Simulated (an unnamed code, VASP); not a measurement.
# Two plane-wave programs on Sn

```
Sn
1.0
    -1.82215    1.74776    1.98682
     1.82215   -1.74776    1.98682
     1.82215    1.74776   -1.98682
Sn
1
Cartesian
  0.0000 0.0000 0.0000
```

Change from the starting cell: strain +0.0100 x Voigt [0, 1, 0, 0, 0, 0], atoms carried along.

Alike in both runs: task single point; functional PBEsol; dispersion D3(BJ); k mesh 24 × 24 × 24; occupations gaussian, width 0.15 eV; no spin polarisation.

```csv
,VASP,unnamed code
version,VASP 6.6.1,unnamed code
potentials or method,"VASP PAW PBE potentials, release 64 (Sn_d)","scalar-relativistic, plane waves, PAW"
plane-wave cutoff (eV),520,420
valence electrons in the cell,14,14
```

|  | VASP | unnamed code | unnamed code less VASP |
| --- | --- | --- | --- |
| gap on the k mesh at the Fermi level (eV) | none | none | - |
| pressure (GPa) | -0.6 | -0.6 | +0.02 |
| traceless stress, the component that is largest in VASP (GPa) | 0.24 | 0.24 | -0.005 |

VASP's potentials were made for PBE, not for PBEsol. A gap of «none» marks a metal or a gap that the smearing closes.

How long it took:

- unnamed code: 33 s of wall time on 1 thread of an Arm Neoverse V1, started by `dft run input.yaml --threads 1 --pin off --max-ram 2560MiB --backend cpu --events-out ev --progress --plain --runs-dir out`.

Each run was timed once on a shared host, so it is rough. A time includes anything else that the run computed. The unnamed code was a development build.
